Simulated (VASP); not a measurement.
Hf4Ti, 5 atoms in the cell. The structure is cubic, space group Im-3m (No. 229). The conventional cell has a = 6.291 Å, b = 6.291 Å, c = 6.291 Å, α = 90.00°, β = 90.00°, γ = 90.00°. Within 3.6 Å of Hf (site symmetry -3m) lie 2 Ti at 2.72 Å and 6 Hf at 3.15 Å. Within 3.6 Å of Ti (site symmetry m-3m) lie 8 Hf at 2.72 Å. The cell was generated, and may not be a known phase.

| Quantity | Value |
| --- | --- |
| Program | VASP 6.6.1 |
| Task | single point |
| Functional | PBE |
| Potentials or basis | VASP PAW PBE potentials, release 64 (Hf_pv, Ti_sv) |
| Cutoff | 520 eV |
| k mesh | 8 × 8 × 8 |
| Occupations | gaussian, width 0.1 eV |
| Spin | no spin polarisation |
| Dipole correction | no |
| Further INCAR settings | ALGO = Normal; EDIFF = 1e-06; NBANDS = 34 |

Potentials or basis: VASP PAW PBE potentials, release 64 (Hf_pv, Ti_sv).

Launch:

```sh
$ cat potpaw_PBE.64/Hf_pv/POTCAR potpaw_PBE.64/Ti_sv/POTCAR > POTCAR
$ mpirun -np 1 vasp_std > vasp.out
```

Hardware: 1 thread of Intel(R) Xeon(R) Platinum 8488C (Sapphire Rapids) (shared host).

Problem. How long does it take, and how much memory?

Solution. Wall time 3 min on 1 thread of Intel(R) Xeon(R) Platinum 8488C (Sapphire Rapids) (shared host), peak memory 0.3 GiB. Counts: scf iterations 22, k points 29.
